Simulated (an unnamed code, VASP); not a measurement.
## Two plane-wave programs on Ba2NF

```xyz
4
Lattice="1.9304 1.1145 6.1411 -1.9304 1.1145 6.1411 0.0000 -2.2290 6.1411" Properties=species:S:1:pos:R:3 pbc="T T T"
Ba    0.0000    0.0000   13.9582
Ba    0.0000    0.0000    4.4651
N     0.0000    0.0000    9.2116
F     0.0000    0.0000    0.0000
```

Change from the starting cell: strain -0.040 along x and y, -0.080 along z, atoms carried along.

Alike in both runs: task single point; functional LDA; k mesh 9 × 9 × 9; occupations gaussian, width 0.05 eV; no spin polarisation.

```csv
,VASP,unnamed code
version,VASP 6.6.1,unnamed code
potentials or method,"VASP PAW LDA potentials, release 64 (Ba_sv, N_h, F_h)","scalar-relativistic, plane waves, PAW"
plane-wave cutoff (eV),1350,420
valence electrons in the cell,32,32
```

The unnamed code gave:

| Quantity | Value |
| --- | --- |
| gap on the k mesh at the Fermi level (eV) | 0.49 |
| least direct gap on the mesh (eV) | 0.53 |
| pressure (GPa) | 6.6 |
| traceless stress, the component that is largest in VASP (GPa) | 1.60 |
| rms of the force components (eV/Å) | 0.333 |

Problem. Which values does VASP return?

Solution. gap on the k mesh at the Fermi level (eV): 0.45; least direct gap on the mesh (eV): 0.50; pressure (GPa): 9.0; traceless stress, the component that is largest in VASP (GPa): 1.71; rms of the force components (eV/Å): 0.441.

LDA's correlation is that of Perdew and Zunger in VASP and of Perdew and Wang (1992) in the unnamed code. Atom by atom the forces differ by 0.109 eV/Å (rms over components).

Spin-orbit coupling is off throughout.
